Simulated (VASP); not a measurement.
A run of VASP 6.6.1 is set up as follows.

INCAR

```
PREC = Accurate ; ENCUT = 600
EDIFF = 1E-6 ; ISMEAR = -1
SIGMA = 0.05 ; LREAL = F
LASPH = T ; NELM = 80
ALGO = Normal ; ISIF = 3
LWAVE = F ; LCHARG = F
GGA = PE ; IBRION = 2
NSW = 60 ; EDIFFG = -0.005
PSTRESS = 2600.0
```

Contents of KPOINTS:

```
Automatic mesh
0
Gamma
  18 18 18
```

The input POSCAR:

```
Pt
1.0
   -2.1414001017      2.1414001017      1.1777700560
    2.1414001017     -2.1414001017      1.1777700560
    2.1414001017      2.1414001017     -1.1777700560
Pt
2
Direct
   -0.3750000000     -0.1250000000     -0.2500000000
    0.3750000000      0.1250000000      0.2500000000
```

Potentials or basis: VASP PAW PBE potentials, release 64 (Pt).

Command:

```sh
$ cat potpaw_PBE.64/Pt/POTCAR > POTCAR
$ mpirun -np 1 vasp_std > vasp.out
```

**Question.** Predict the space group after relaxing (to 0.1 Å).

**Answer.** I4_1/amd (No. 141).

**Question.** What does it give for the band gap on the k mesh?

**Answer.** Zero (bands 10 and 11 overlap by 3.54 eV).

**Question.** What does it give for the relaxed cell?

**Answer.** a = 3.310 Å, b = 3.310 Å, c = 3.310 Å, α = 97.24°, β = 97.24°, γ = 138.41°.

The path:
| step | energy change (eV) | largest force (eV/Å) | pressure (GPa) | volume (Å³) |
| --- | --- | --- | --- | --- |
| 1 | 0.0000 | 0.0000 | 315.16 | 21.60 |
| 2 | -7.6826 | 0.0000 | -2.62 | 35.29 |
| 3 | -2.2468 | 0.0000 | 238.69 | 22.89 |
| 4 | -1.7458 | 0.0000 | 255.91 | 22.57 |
| 5 | -1.7140 | 0.0000 | 257.00 | 22.55 |
| 6 | -1.0163 | 0.0000 | 278.14 | 22.24 |
| 7 | -1.6302 | 0.0000 | 260.26 | 22.49 |
| 8 | -1.6230 | 0.0000 | 260.51 | 22.49 |
| 9 | -1.6209 | 0.0000 | 260.59 | 22.48 |
| 10 | -1.7633 | 0.0000 | 255.67 | 22.57 |
| 11 | -1.6367 | 0.0000 | 260.05 | 22.49 |
| 12 | -1.6374 | 0.0000 | 260.03 | 22.49 |
| 13 | -1.6403 | 0.0000 | 259.92 | 22.50 |
| 14 | -1.6382 | 0.0000 | 259.99 | 22.50 |

Caveat: the cell is relaxed towards a set pressure, so the run minimises the enthalpy, not the energy; spin-orbit coupling is left out, which moves the levels of the heavy elements.

Time and hardware: the PBE cell relaxation behind this (2 atoms in its input) took 12 min of wall time on one MPI rank of Intel Xeon Platinum 8488C (Sapphire Rapids). The host was shared with other jobs, which can slow a run.
